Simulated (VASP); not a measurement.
# Cd (P6_3/mmc) in VASP: further runs

Runs on Cd. Level: PBEsol. Tasks: single point.

Program: VASP 6.6.1. These are calculated values, not measurements. Logs are shortened: lines on timing, memory, paths and dates and some standing lists are left out, and cuts for length are marked.

### 1 The cell of the first run

The structure is hexagonal, space group P6_3/mmc (No. 194). The conventional cell has a = 2.979 Å, b = 2.979 Å, c = 5.505 Å, α = 90.00°, β = 90.00°, γ = 120.00°. Cd (site symmetry -6m2) has 12 Cd at 2.98 to 3.25 Å within 3.9 Å.

### 2 Single point, PBEsol (zz strain of -2 %)

Input file INCAR:

```
PREC = Accurate
ENCUT = 520
EDIFF = 1E-7
ISMEAR = -1
SIGMA = 0.05
LREAL = False
LASPH = True
NELM = 100
ALGO = Normal
ISIF = 2
LWAVE = False
LCHARG = False
GGA = PS
NBANDS = 19
```

Input file KPOINTS:

```
regular mesh
0
Gamma
  14 14 7
```

Input file POSCAR:

```
Cd
1.0
    2.9788725081      0.0000000000      0.0000000000
   -1.4894362540      2.5797792666      0.0000000000
    0.0000000000      0.0000000000      5.5052970000
Cd
2
Direct
    0.3333333333      0.6666666667      0.2500000000
    0.6666666667      0.3333333333      0.7500000000
```

Potentials or basis: VASP PAW PBE potentials, release 64 (Cd).

Launch:

```
$ cat potpaw_PBE.64/Cd/POTCAR > POTCAR
$ mpirun -np 1 vasp_std > vasp.out
```

OUTCAR:

```text
PREC = Accurate
   ENCUT = 520
   EDIFF = 1E-7
   ISMEAR = -1
   LREAL = False
   LASPH = True
   NELM = 100
   ISIF = 2
   GGA = PS

 ion  position               nearest neighbor table
   1  0.333  0.667  0.250-   2 3.25   2 3.25   2 3.25   2 3.25   2 3.25   2 3.25
   2  0.667  0.333  0.750-   1 3.25   1 3.25   1 3.25   1 3.25   1 3.25   1 3.25

  LATTYP: Found a hexagonal cell.
 ALAT       =     2.9788725081
 C/A-ratio  =     1.8481143403

  Lattice vectors:

 A1 = (   2.9788725081,   0.0000000000,   0.0000000000)
 A2 = (  -1.4894362540,   2.5797792666,   0.0000000000)
 A3 = (   0.0000000000,   0.0000000000,   5.5052970000)

Analysis of symmetry for initial positions (statically):
=====================================================================
 Subroutine PRICEL returns:
 Original cell was already a primitive cell.

 Routine SETGRP: Setting up the symmetry group for a
 hexagonal supercell.

 Subroutine GETGRP returns: Found 24 space group operations
 (whereof 12 operations were pure point group operations)
 out of a pool of 24 trial point group operations.

The static configuration has the point symmetry D_3d.
 The point group associated with its full space group is D_6h.

Analysis of symmetry for dynamics (positions and initial velocities):
=====================================================================
 Subroutine PRICEL returns:
 Original cell was already a primitive cell.

 Routine SETGRP: Setting up the symmetry group for a
 hexagonal supercell.

 Subroutine GETGRP returns: Found 24 space group operations
 (whereof 12 operations were pure point group operations)
 out of a pool of 24 trial point group operations.

The dynamic configuration has the point symmetry D_3d.
 The point group associated with its full space group is D_6h.

 Subroutine INISYM returns: Found 24 space group operations
 (whereof 12 operations are pure point group operations),
 and found     1 'primitive' translations

----------------------------------------------------------------------------------------

                                     Primitive cell

  volume of cell :      42.3073

  direct lattice vectors                    reciprocal lattice vectors
     2.978872508  0.000000000  0.000000000     0.335697482  0.193815032  0.000000000
    -1.489436254  2.579779267  0.000000000     0.000000000  0.387630063  0.000000000
     0.000000000  0.000000000  5.505297000     0.000000000  0.000000000  0.181643243

  length of vectors
     2.978872508  2.978872508  5.505297000     0.387630063  0.387630063  0.181643243

  position of ions in fractional coordinates (direct lattice)
     0.333333333  0.666666667  0.250000000
     0.666666667  0.333333333  0.750000000

  ion indices of the primitive-cell ions
   primitive index   ion index
                 1           1
                 2           2

----------------------------------------------------------------------------------------

 KPOINTS: regular mesh

Automatic generation of k-mesh.
 Grid dimensions read from file:
 generate k-points for:   14   14    7

 Generating k-lattice:

  Cartesian coordinates                     Fractional coordinates (reciprocal lattice)
     0.023978392  0.013843931  0.000000000     0.071428571  0.000000000  0.000000000
     0.000000000  0.027687862  0.000000000     0.000000000  0.071428571  0.000000000
     0.000000000  0.000000000  0.025949035     0.000000000  0.000000000  0.142857143

  Length of vectors
     0.027687862  0.027687862  0.025949035

  Shift w.r.t. Gamma in fractional coordinates (k-lattice)
     0.000000000  0.000000000  0.000000000

 Subroutine IBZKPT returns following result:
 ===========================================

 Found     96 irreducible k-points:

 Following reciprocal coordinates:
            Coordinates               Weight
  0.000000  0.000000  0.000000      1.000000
  0.071429  0.000000  0.000000      6.000000
  0.142857  0.000000  0.000000      6.000000
  0.214286  0.000000  0.000000      6.000000
  0.285714  0.000000  0.000000      6.000000
  0.357143 -0.000000  0.000000      6.000000
[... 16 lines left out ...]
  0.285714  0.285714  0.000000      6.000000
  0.357143  0.285714  0.000000      6.000000
 [... further k-points ...]
   k-points           NKPTS =     96   k-points in BZ     NKDIM =     96   number of bands    NBANDS=     19
   number of dos      NEDOS =    301   number of ions     NIONS =      2
   total plane-waves  NPLWV =  24192
   dimension x,y,z NGX =    24 NGY =   24 NGZ =   42
   dimension x,y,z NGXF=    48 NGYF=   48 NGZF=   84
   ions per type =               2
   NGX,Y,Z   is equivalent  to a cutoff of  13.39, 13.39, 12.68 a.u.
   NGXF,Y,Z  is equivalent  to a cutoff of  26.79, 26.79, 25.37 a.u.
 SYSTEM =  unknown system
   PREC   = accura    normal or accurate (medium, high low for compatibility)
   ISTART =      0    job   : 0-new  1-cont  2-samecut
   ICHARG =      2    charge: 1-file 2-atom 10-const
   ISPIN  =      1    spin polarized calculation?
   LNONCOLLINEAR =      F non collinear calculations
   LSORBIT =      F    spin-orbit coupling
   LASPH  =      T    aspherical Exc in radial PAW
   ENCUT  =  520.0 eV  38.22 Ry    6.18 a.u.   5.54  5.54 10.24*2*pi/ulx,y,z
   NELM   =    100;   NELMIN=  2; NELMDL= -5     # of ELM steps
   EDIFF  = 0.1E-06   stopping-criterion for ELM
   LREAL  =      F    real-space projection
   EDIFFG = 0.1E-05   stopping-criterion for IOM
   NSW    =      0    number of steps for IOM
   IBRION =     -1    ionic relax: 0-MD 1-quasi-New 2-CG
   NFREE  =      0    steps in history (QN), initial steepest desc. (CG)
   ISIF   =      2    stress and relaxation
   ISYM   =      2    0-nonsym 1-usesym 2-fastsym
   POTIM  = 0.5000    time-step for ionic-motion
   TEBEG  =    0.0;   TEEND  =   0.0 temperature during run
   PSTRESS=    0.0 pullay stress
   NELECT =      24.0000    total number of electrons
   NUPDOWN=      -1.0000    fix difference up-down
   EMIN   =  10.00;   EMAX   =-10.00  energy-range for DOS
   EFERMI =   0.00;   METHOD = LEGACY
   ISMEAR =    -1;   SIGMA  =   0.05  broadening in eV -4-tet -1-fermi 0-gaus
   EFERMI_NEDOS =   21; number of points for ismear=-14 and -15
   IALGO  =     38    algorithm
   IMIX   =      4    mixing-type and parameters
     AMIX     =   0.40;   BMIX     =  1.00
     AMIX_MAG =   1.60;   BMIX_MAG =  1.00
  volume/ion in A,a.u.               =      21.15       142.75
  Fermi-wavevector in a.u.,A,eV,Ry     =   1.355211  2.560977 24.988408  1.836596
  Thomas-Fermi vector in A             =   2.482317
   LORBIT       =      0    0 simple, 1 ext, 2 COOP (PROOUT), +10 PAW based schemes
   GGA     = PS    functional components
   LHFCALC =     F    Hartree Fock is set to
   AEXX    =    0.0000 exact exchange contribution
   IVDW    =     0    specifies the selected vdW correction
   LEPSILON=     F    determine dielectric tensor
   LRPA    =     F    only Hartree local field effects (RPA)
 non-spin polarized calculation
  energy-cutoff  :      520.00
  volume of cell :       42.31
 maximum number of plane-waves:      1173
 NGX is ok and might be reduce to    24

 number of electron      23.9999999 magnetization

 Free energy of the ion-electron system (eV)
  ---------------------------------------------------
  ext. energy  EPLUGINS =         0.00000000
  ---------------------------------------------------
  free energy    TOTEN  =        -2.39426399 eV

  energy without entropy =       -2.38906789  energy(sigma->0) =       -2.39166594

 E-fermi :   2.9507     XC(G=0): -11.3228

 val. band max:        2.9307606214   @ k =   0.3571   0.1429   0.1429
 cond. band min:       2.9546192446   @ k =   0.2143   0.0000   0.1429
 fundamental gap:      0.0238586232
 Fermi energy:         2.9507286185

 k-point     1 :       0.0000    0.0000    0.0000
  band No.  band energies     occupation
      1      -6.9596      2.00000
      2      -6.6486      2.00000
      3      -6.2922      2.00000
      4      -6.2922      2.00000
      5      -6.2322      2.00000
      6      -6.2322      2.00000
[... 11 lines left out ...]
     18      18.5077      0.00000
     19      18.6398      0.00000

 k-point     2 :       0.0714    0.0000    0.0000
  band No.  band energies     occupation
      1      -6.9062      2.00000
      2      -6.5949      2.00000
      3      -6.3122      2.00000
      4      -6.2523      2.00000
      5      -6.2444      2.00000
      6      -6.1864      2.00000
[... 11 lines left out ...]
     18      18.4520      0.00000
     19      19.0707      0.00000

 k-point     3 :       0.1429    0.0000    0.0000
  band No.  band energies     occupation
      1      -6.7901      2.00000
      2      -6.5117      2.00000
      3      -6.3696      2.00000
      4      -6.2564      2.00000
      5      -6.1083      2.00000
      6      -6.0560      2.00000
[... 11 lines left out ...]
     18      17.5708      0.00000
     19      17.7880      0.00000

 k-point     4 :       0.2143    0.0000    0.0000
  band No.  band energies     occupation
      1      -6.7717      2.00000
      2      -6.5044      2.00000
      3      -6.3733      2.00000
      4      -6.1594      2.00000
      5      -6.1373      2.00000
      6      -5.9086      2.00000
[... 11 lines left out ...]
     18      16.1136      0.00000
     19      16.2951      0.00000

 k-point     5 :       0.2857    0.0000    0.0000
  band No.  band energies     occupation
      1      -6.8705      2.00000
      2      -6.6352      2.00000
      3      -6.3915      2.00000
      4      -6.2110      2.00000
      5      -6.0076      2.00000
      6      -5.9734      2.00000
[... 11 lines left out ...]
     18      15.9748      0.00000
     19      16.9513      0.00000
[... 334 lines left out ...]
      2      -6.6100      2.00000
      3      -6.4717      2.00000
      4      -6.2610      2.00000
      5      -6.0817      2.00000
      6      -6.0621      2.00000
[... 11 lines left out ...]
     18      11.3685      0.00000
     19      12.5310      0.00000

 k-point    22 :       0.3571    0.2143    0.0000
  band No.  band energies     occupation
      1      -6.6651      2.00000
      2      -6.6571      2.00000
      3      -6.4496      2.00000
      4      -6.2289      2.00000
      5      -6.1560      2.00000
      6      -5.9903      2.00000
[... 11 lines left out ...]
     18      11.0625      0.00000
     19      12.2939      0.00000

 k-point    23 :       0.2857    0.2857    0.0000
  band No.  band energies     occupation
      1      -6.6294      2.00000
      2      -6.4527      2.00000
      3      -6.4031      2.00000
      4      -6.2636      2.00000
      5      -6.1409      2.00000
      6      -6.0019      2.00000
[... 11 lines left out ...]
     18       9.7685      0.00000
     19      11.3229      0.00000

 k-point    24 :       0.3571    0.2857    0.0000
  band No.  band energies     occupation
      1      -6.6343      2.00000
      2      -6.4184      2.00000
      3      -6.2932      2.00000
      4      -6.2317      2.00000
      5      -6.2027      2.00000
      6      -6.0865      2.00000
[... 11 lines left out ...]
     18       9.0604      0.00000
     19      11.0043      0.00000

 [... further k-points ...]

------------------------ aborting loop because EDIFF is reached ----------------------------------------

  FORCE on cell =-STRESS in cart. coord.  units (eV):
  Direction    XX          YY          ZZ          XY          YZ          ZX
  --------------------------------------------------------------------------------------
  -------------------------------------------------------------------------------------
  Total       -0.0414781     -0.0414781     -0.1455363     -0.0000000      0.0000000      0.0000000
  in kB       -1.5707766     -1.5707766     -5.5114586     -0.0000000      0.0000000      0.0000000
  external PRESSURE =      -2.8843373 kB  Pullay stress =       0.0000000 kB

 VOLUME and BASIS-vectors are now :
 -----------------------------------------------------------------------------
  energy-cutoff  :      520.00
  volume of cell :       42.31
      direct lattice vectors                 reciprocal lattice vectors
     2.978872508  0.000000000  0.000000000     0.335697482  0.193815032  0.000000000
    -1.489436254  2.579779267  0.000000000     0.000000000  0.387630063  0.000000000
     0.000000000  0.000000000  5.505297000     0.000000000  0.000000000  0.181643243

 POSITION                                       TOTAL-FORCE (eV/Angst)
 -----------------------------------------------------------------------------------
     -0.00000      1.71985      1.37632         0.000000     -0.000000      0.000000
      1.48944      0.85993      4.12897        -0.000000      0.000000      0.000000
 -----------------------------------------------------------------------------------
    total drift:                               -0.000000      0.000000      0.000000

  FREE ENERGIE OF THE ION-ELECTRON SYSTEM (eV)
  ---------------------------------------------------
  free  energy   TOTEN  =        -2.3942639949 eV

  energy  without entropy=       -2.3890678886  energy(sigma->0) =       -2.39166594
```

It took 27 s on 1 thread of Intel Xeon 6975P-C (Granite Rapids), shared host; peak memory 0.2 GiB.

Results:

* Free energy: -2.3943 eV
* Pressure: -0.3 GPa
* Band gap on the k mesh: zero (bands 12 and 13 overlap by 4.00 eV)

Caveat: the cell differs from its parent crystal (zz strain of -2 %); the PAW data sets were made with another functional, which shifts forces and pressure a little.

### 3 Single point, PBEsol (21.37 Å³/atom)

This run uses another cell than the first one, of 21.37 Å³/atom.

Input file INCAR:

```
PREC = Accurate
ENCUT = 520
EDIFF = 1E-6
ISMEAR = -1
SIGMA = 0.05
LREAL = F
LASPH = T
NELM = 80
ALGO = Normal
ISIF = 2
LWAVE = F
LCHARG = F
GGA = PS
NBANDS = 19
```

Input file KPOINTS:

```
Automatic mesh
0
Gamma
  14 14 7
```

Input file POSCAR:

```
Cd
1.0
    2.9689096494      0.0000000000      0.0000000000
   -1.4844548246      2.5711511778      0.0000000000
    0.0000000000      0.0000000000      5.5988617326
Cd
2
Direct
    0.3333333333      0.6666666667      0.2500000000
    0.6666666667      0.3333333333      0.7500000000
```

Potentials or basis: VASP PAW PBE potentials, release 64 (Cd).

Launch:

```
$ cat potpaw_PBE.64/Cd/POTCAR > POTCAR
$ mpirun -np 1 vasp_std > vasp.out
```

Run time: 35 s. Hardware: 1 thread of Intel Xeon 6975P-C (Granite Rapids), shared host; peak memory 0.2 GiB.

It converged, with:

| Item | Value |
| --- | --- |
| Free energy | -2.3911 eV |
| Pressure | -0.5 GPa |
| Band gap on the k mesh | zero (bands 12 and 13 overlap by 4.33 eV) |

Stress tensor (GPa, compression positive):
```
-0.29  0.00  0.00
 0.00 -0.29  0.00
 0.00  0.00 -1.04
```

Levels at points of the mesh, in eV from the Fermi level:
| k point | band 9 | band 10 | band 11 | band 12 | band 13 | band 14 | band 15 | band 16 |
| --- | --- | --- | --- | --- | --- | --- | --- | --- |
| (0.00, 0.00, 0.00) | -8.69 | -8.43 | -8.43 | -3.13 | -3.04 | 10.59 | 14.48 | 14.95 |
| (0.50, 0.00, 0.00) | -8.16 | -8.14 | -2.40 | -1.87 | 1.97 | 3.00 | 3.20 | 5.26 |

Caveat: the PAW data sets were made with another functional, which shifts forces and pressure a little.

### 4 Single point, PBEsol (21.80 Å³/atom)

This run uses another cell than the first one, of 21.80 Å³/atom.

Input file INCAR:

```
SYSTEM = Cd
ALGO     = Normal         ! electronic algorithm
EDIFF    = 1E-7           ! SCF threshold, eV
ENCUT    = 520            ! plane-wave cutoff, eV
GGA      = PS             ! functional
ISIF     = 2              ! what is computed and relaxed
ISMEAR   = -1             ! smearing method
LASPH    = .TRUE.         ! aspherical terms in the spheres
LCHARG   = .TRUE.         ! write CHGCAR
LELF     = .TRUE.         ! ELF
LREAL    = .FALSE.        ! projectors in reciprocal space
LVHAR    = .TRUE.       
LWAVE    = .FALSE.        ! write WAVECAR
NBANDS   = 19             ! bands
NELM     = 80             ! most SCF steps
PREC     = Accurate       ! precision mode
SIGMA    = 0.05           ! smearing width, eV
```

Input file KPOINTS:

```
k-points
0
G
  14 14 7
  0 0 0
```

Input file POSCAR:

```
Cd
1.0
    2.9887691672      0.0000000000      0.0000000000
   -1.4943845836      2.5883500248      0.0000000000
    0.0000000000      0.0000000000      5.6363134261
Cd
2
Direct
    0.3333333333      0.6666666667      0.2500000000
    0.6666666667      0.3333333333      0.7500000000
```

Launch:

```
$ cat potpaw_PBE.64/Cd/POTCAR > POTCAR
$ mpirun -np 1 vasp_std > vasp.out
```

Wall time 35 s (1 thread of Intel Xeon 6975P-C (Granite Rapids), shared host); peak memory 0.2 GiB.

The run converged. Its results:

```yaml
Free_energy: -2.3852 eV
Pressure: -1.6 GPa
Band_gap_on_the_k_mesh: zero (bands 12 and 13 overlap by 4.31 eV)
```

Stress tensor (GPa, compression positive):
```
-1.55  0.00  0.00
 0.00 -1.55  0.00
 0.00  0.00 -1.78
```

Levels at points of the mesh, in eV from the Fermi level:
| k point | band 10 | band 11 | band 12 | band 13 | band 14 | band 15 |
| --- | --- | --- | --- | --- | --- | --- |
| (0.00, 0.00, 0.00) | -8.41 | -8.41 | -3.06 | -3.04 | 10.47 | 14.39 |
| (0.50, 0.00, 0.00) | -8.13 | -2.35 | -1.87 | 1.93 | 2.98 | 3.09 |

Caveat: the PAW data sets were made with another functional, which shifts forces and pressure a little.

(Part 1 of 2 ends here.)

The gap in the log of VASP goes by the Fermi energy; the results here count the filled bands.